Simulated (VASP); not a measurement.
# TiSi16 (a cell with a defect) in VASP: relaxation of the atoms with PBE

Aim: the relaxation of the atoms of TiSi16 (a cell with a defect) with PBE.

All numbers are computed with VASP 6.6.1; they aren't measurements. Logs are shortened: lines on timing, memory, paths and dates and some standing lists are left out, and cuts for length are marked.

## (1) The cell of the first run

The cell holds a defect, 17 atoms: a = 7.679 Å, b = 7.679 Å, c = 7.679 Å, α = 60.00°, β = 60.00°, γ = 60.00°.

## (2) Relaxation of the atoms, PBE

INCAR

```
SYSTEM = TiSi16
ALGO = Normal
EDIFF = 1E-6
EDIFFG = -0.08
ENCUT = 520
GGA = PE
IBRION = 2
ISIF = 2
ISMEAR = -1
LASPH = .True.
LCHARG = .False.
LREAL = Auto
LWAVE = .False.
NELM = 80
NSW = 45
PREC = Accurate
SIGMA = 0.05
```

KPOINTS

```
k-points
0
Gamma
  2 2 2
  0 0 0
```

POSCAR

```
TiSi16
1.0
    0.0000000000      5.4300000000      5.4300000000
    5.4300000000      0.0000000000      5.4300000000
    5.4300000000      5.4300000000      0.0000000000
Si Ti
16 1
Direct
    0.0000000000      0.0000000000      0.0000000000
    0.1250000000      0.1250000000      0.1250000000
    0.0000000000      0.0000000000      0.5000000000
    0.1250000000      0.1250000000      0.6250000000
    0.0000000000      0.5000000000      0.0000000000
    0.1250000000      0.6250000000      0.1250000000
    0.0000000000      0.5000000000      0.5000000000
    0.1250000000      0.6250000000      0.6250000000
    0.5000000000      0.0000000000      0.0000000000
    0.6250000000      0.1250000000      0.1250000000
    0.5000000000      0.0000000000      0.5000000000
    0.6250000000      0.1250000000      0.6250000000
    0.5000000000      0.5000000000      0.0000000000
    0.6250000000      0.6250000000      0.1250000000
    0.5000000000      0.5000000000      0.5000000000
    0.6250000000      0.6250000000      0.6250000000
    0.8793902000      0.8718900000      0.8697262000
```

Potentials or basis: VASP PAW PBE potentials, release 64 (Si, Ti_sv).

Command:

```bash
> cat potpaw_PBE.64/Si/POTCAR potpaw_PBE.64/Ti_sv/POTCAR > POTCAR
> mpirun -np 1 vasp_std > vasp.out
```

OUTCAR:

```text
SYSTEM = TiSi16
   EDIFF = 1E-6
   EDIFFG = -0.08
   ENCUT = 520
   GGA = PE
   IBRION = 2
   ISIF = 2
   ISMEAR = -1
   LASPH = .True.
   LREAL = Auto
   NELM = 80
   NSW = 45
   PREC = Accurate

 ion  position               nearest neighbor table
   1  0.000  0.000  0.000-   2 2.35   4 2.35   6 2.35  10 2.35  17 2.38
   2  0.125  0.125  0.125-   1 2.35   3 2.35   5 2.35   9 2.35
   3  0.000  0.000  0.500-  17 2.32   4 2.35   8 2.35  12 2.35   2 2.35
   4  0.125  0.125  0.625-   1 2.35   3 2.35   7 2.35  11 2.35  17 2.71
   5  0.000  0.500  0.000-  17 2.33   6 2.35   8 2.35  14 2.35   2 2.35
   6  0.125  0.625  0.125-   1 2.35   5 2.35   7 2.35  13 2.35  17 2.72
   7  0.000  0.500  0.500-   4 2.35   6 2.35   8 2.35  16 2.35
   8  0.125  0.625  0.625-   3 2.35   5 2.35   7 2.35  15 2.35  17 2.67
   9  0.500  0.000  0.000-   2 2.35  10 2.35  12 2.35  14 2.35  17 2.38
  10  0.625  0.125  0.125-   1 2.35   9 2.35  11 2.35  13 2.35  17 2.76
  11  0.500  0.000  0.500-   4 2.35  10 2.35  12 2.35  16 2.35
  12  0.625  0.125  0.625-   3 2.35   9 2.35  11 2.35  15 2.35  17 2.71
  13  0.500  0.500  0.000-   6 2.35  10 2.35  14 2.35  16 2.35
  14  0.625  0.625  0.125-   5 2.35   9 2.35  13 2.35  15 2.35  17 2.72
  15  0.500  0.500  0.500-   8 2.35  12 2.35  14 2.35  16 2.35
  16  0.625  0.625  0.625-   7 2.35  11 2.35  13 2.35  15 2.35
  17  0.879  0.872  0.870-   3 2.32   5 2.33   1 2.38   9 2.38   8 2.67   4 2.71  12 2.71   6 2.72
                            14 2.72  10 2.76

  LATTYP: Found a face centered cubic cell.
 ALAT       =    10.8600000000

  Lattice vectors:

 A1 = (   0.0000000000,   5.4300000000,   5.4300000000)
 A2 = (   5.4300000000,   0.0000000000,   5.4300000000)
 A3 = (   5.4300000000,   5.4300000000,   0.0000000000)

Analysis of symmetry for initial positions (statically):
=====================================================================
 Subroutine PRICEL returns:
 Original cell was already a primitive cell.

 Routine SETGRP: Setting up the symmetry group for a
 face centered cubic supercell.

 Subroutine GETGRP returns: Found  1 space group operations
 (whereof  1 operations were pure point group operations)
 out of a pool of 48 trial point group operations.

The static configuration has the point symmetry C_1 .

Analysis of symmetry for dynamics (positions and initial velocities):
=====================================================================
 Subroutine PRICEL returns:
 Original cell was already a primitive cell.

 Routine SETGRP: Setting up the symmetry group for a
 face centered cubic supercell.

 Subroutine GETGRP returns: Found  1 space group operations
 (whereof  1 operations were pure point group operations)
 out of a pool of 48 trial point group operations.

[... 106 lines left out ...]
   ICHARG =      2    charge: 1-file 2-atom 10-const
   ISPIN  =      1    spin polarized calculation?
   LNONCOLLINEAR =      F non collinear calculations
   LSORBIT =      F    spin-orbit coupling
   LASPH  =      T    aspherical Exc in radial PAW
   ENCUT  =  520.0 eV  38.22 Ry    6.18 a.u.  14.28 14.28 14.28*2*pi/ulx,y,z
   NELM   =     80;   NELMIN=  2; NELMDL= -5     # of ELM steps
   EDIFF  = 0.1E-05   stopping-criterion for ELM
   LREAL  =      T    real-space projection
   EDIFFG = -.8E-01   stopping-criterion for IOM
   NSW    =     45    number of steps for IOM
   IBRION =      2    ionic relax: 0-MD 1-quasi-New 2-CG
   NFREE  =      1    steps in history (QN), initial steepest desc. (CG)
   ISIF   =      2    stress and relaxation
   ISYM   =      2    0-nonsym 1-usesym 2-fastsym
   POTIM  = 0.5000    time-step for ionic-motion
   TEBEG  =    0.0;   TEEND  =   0.0 temperature during run
   PSTRESS=    0.0 pullay stress
   NELECT =      76.0000    total number of electrons
   NUPDOWN=      -1.0000    fix difference up-down
   EMIN   =  10.00;   EMAX   =-10.00  energy-range for DOS
   EFERMI =   0.00;   METHOD = LEGACY
   ISMEAR =    -1;   SIGMA  =   0.05  broadening in eV -4-tet -1-fermi 0-gaus
   EFERMI_NEDOS =   21; number of points for ismear=-14 and -15
   IALGO  =     38    algorithm
   IMIX   =      4    mixing-type and parameters
     AMIX     =   0.40;   BMIX     =  1.00
     AMIX_MAG =   1.60;   BMIX_MAG =  1.00
  volume/ion in A,a.u.               =      18.84       127.11
  Fermi-wavevector in a.u.,A,eV,Ry     =   1.013607  1.915439 13.978610  1.027399
  Thomas-Fermi vector in A             =   2.146786
   LORBIT       =      0    0 simple, 1 ext, 2 COOP (PROOUT), +10 PAW based schemes
   GGA     = PE    functional components
   LHFCALC =     F    Hartree Fock is set to
   AEXX    =    0.0000 exact exchange contribution
   IVDW    =     0    specifies the selected vdW correction
   LEPSILON=     F    determine dielectric tensor
   LRPA    =     F    only Hartree local field effects (RPA)
 conjugate gradient relaxation of ions
 non-spin polarized calculation
  energy-cutoff  :      520.00
  volume of cell :      320.21
 maximum number of plane-waves:      8646
 NGX is ok and might be reduce to    60

--------------------------------------- Ionic step        1  -------------------------------------------

 number of electron      76.0000005 magnetization

 Free energy of the ion-electron system (eV)
  ---------------------------------------------------
  ext. energy  EPLUGINS =         0.00000000
  ---------------------------------------------------
  free energy    TOTEN  =       -91.89118385 eV

  energy without entropy =      -91.77361876  energy(sigma->0) =      -91.83240131

------------------------ aborting loop because EDIFF is reached ----------------------------------------

  FORCE on cell =-STRESS in cart. coord.  units (eV):
  Direction    XX          YY          ZZ          XY          YZ          ZX
  --------------------------------------------------------------------------------------
  -------------------------------------------------------------------------------------
  Total        9.8672209      9.8793279      9.8782403      0.0856960     -0.5449633     -0.0598048
  in kB       49.3714576     49.4320362     49.4265943      0.4287872     -2.7267689     -0.2992381
  external PRESSURE =      49.4100294 kB  Pullay stress =       0.0000000 kB
[... 242 lines left out ...]
--------------------------------------- Ionic step        6  -------------------------------------------

 number of electron      75.9999998 magnetization

 Free energy of the ion-electron system (eV)
  ---------------------------------------------------
  ext. energy  EPLUGINS =         0.00000000
  ---------------------------------------------------
  free energy    TOTEN  =       -92.26413407 eV

  energy without entropy =      -92.16641024  energy(sigma->0) =      -92.21527216

 E-fermi :   6.9250     XC(G=0):  -9.7505

 val. band max:        6.8976700532   @ k =   0.0000   0.5000   0.5000
 cond. band min:       6.9635678800   @ k =   0.5000   0.5000   0.5000
 fundamental gap:      0.0658978269
 Fermi energy:         6.9249943795

 k-point     1 :       0.0000    0.0000    0.0000
  band No.  band energies     occupation
      1     -49.8515      2.00000
      2     -26.2273      2.00000
      3     -26.2260      2.00000
      4     -26.2245      2.00000
      5      -5.7207      2.00000
      6      -3.5141      2.00000
[... 433 lines left out ...]
  FREE ENERGIE OF THE ION-ELECTRON SYSTEM (eV)
  ---------------------------------------------------
  free  energy   TOTEN  =       -92.2641340731 eV

  energy  without entropy=      -92.1664102376  energy(sigma->0) =      -92.21527216

 reached required accuracy - stopping structural energy minimisation
```

Wall time 13 min (1 thread of Intel Xeon Platinum 8488C (Sapphire Rapids), shared host); peak memory 0.56 GiB.

What came out:

```yaml
Free_energy: -92.2641 eV
Energy_gained_by_relaxing: 21.9 meV/atom
Ionic_steps: 6
Pressure_after_relaxing: 4.0 GPa
Largest_force_after_relaxing: 0.026 eV/Å
Band_gap_on_the_k_mesh: zero (bands 38 and 39 overlap by 0.43 eV)
```

Forces in eV/Å, atoms in the order of the input:
```
Si  -0.009 -0.003 -0.001
Si   0.023  0.003 -0.003
Si  -0.004  0.003 -0.002
Si  -0.008 -0.006  0.009
Si  -0.006 -0.002  0.002
Si  -0.006  0.010 -0.004
Si   0.003  0.003  0.002
Si  -0.007 -0.001  0.002
Si  -0.009  0.001  0.003
Si   0.012  0.000  0.000
Si   0.001  0.002 -0.003
Si  -0.008 -0.009  0.006
Si   0.000 -0.003  0.002
Si  -0.007  0.005 -0.010
Si   0.004 -0.002 -0.003
Si  -0.003  0.000  0.001
Ti   0.025  0.000 -0.003
```

The path:
```csv
step,energy change (eV),largest force (eV/Å),pressure (GPa)
1,0.0000,2.0108,4.94
2,-0.3622,0.4556,4.01
3,-0.3635,0.3106,4.04
4,-0.3712,0.1533,4.03
5,-0.3715,0.1065,4.03
6,-0.3730,0.0256,4.04
```

Final structure:
```
Si Ti
1.0
     0.00000    5.43000    5.43000
     5.43000    0.00000    5.43000
     5.43000    5.43000    0.00000
Si Ti
16 1
Direct
  0.00388 0.00371 0.00366
  0.12584 0.12440 0.12399
  0.00427 0.00413 0.48733
  0.12856 0.12842 0.62116
  0.00418 0.48765 0.00398
  0.12854 0.62130 0.12835
  0.99568 0.50136 0.50126
  0.12868 0.62141 0.62124
  0.48881 0.00369 0.00364
  0.62175 0.12829 0.12824
  0.50157 0.99573 0.50116
  0.62187 0.12841 0.62116
  0.50154 0.50122 0.99572
  0.62184 0.62130 0.12834
  0.50171 0.50135 0.50125
  0.62497 0.62502 0.62503
  0.87569 0.87449 0.87422
```

Caveat: the k points lie up to 0.50 Å⁻¹ apart.

The gap in the log of VASP goes by the Fermi energy; the results here count the filled bands.